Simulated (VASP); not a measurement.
Here is a VASP 6.6.1 calculation.

Contents of INCAR:

```
SYSTEM = V2N3
PREC     = Accurate       ! precision mode
ENCUT    = 520            ! plane-wave cutoff, eV
EDIFF    = 1E-6           ! SCF threshold, eV
ISMEAR   = 0              ! smearing method
SIGMA    = 0.15           ! smearing width, eV
LREAL    = .FALSE.        ! projectors in reciprocal space
LASPH    = .TRUE.         ! aspherical terms in the spheres
NELM     = 80             ! most SCF steps
ALGO     = Normal         ! electronic algorithm
ISIF     = 2              ! what is computed and relaxed
LWAVE    = .FALSE.        ! write WAVECAR
LCHARG   = .FALSE.        ! write CHGCAR
GGA      = PS             ! functional
NBANDS   = 28             ! bands
```

The input KPOINTS:

```
Automatic mesh
0
G
  18 18 8
  0 0 0
```

File POSCAR:

```
V2N3
1.0
    2.9465742134      0.0000000000      0.0000000000
   -1.4732871067      2.5518081229      0.0000000000
    0.0000000000      0.0000000000      6.1963538749
V N
2 3
Direct
    0.6666666667      0.3333333333      0.3021155180
    0.3333333333      0.6666666667      0.6978844820
    0.0000000000      0.0000000000      0.5000000000
    0.0000000000      0.0000000000      0.1074399115
    0.0000000000      0.0000000000      0.8925600885
```

Potentials or basis: VASP PAW PBE potentials, release 64 (V_sv, N).

The run is started by

```sh
$ cat potpaw_PBE.64/V_sv/POTCAR potpaw_PBE.64/N/POTCAR > POTCAR
$ mpirun -np 1 vasp_std > vasp.out
```

Task: What does it give for the pressure?

Result: -25.4 GPa.

Task: Predict the largest force.

Result: 0.474 eV/Å.

Forces on the atoms (eV/Å):
```
V    0.000  0.000  0.210
V    0.000  0.000 -0.210
N    0.000  0.000  0.000
N    0.000  0.000  0.474
N    0.000  0.000 -0.474
```

Caveat: the cell differs from its parent crystal (strain +0.0600 x Voigt [1, 1, 0, 0, 0, 0]); the PAW data sets were made with another functional, which shifts forces and pressure a little; the run has no spin polarisation.

Run time: the PBEsol single point behind this (5 atoms in its input) needed 4.5 min of wall time on one MPI rank of Intel Xeon 6975P-C. The host was shared with other jobs.
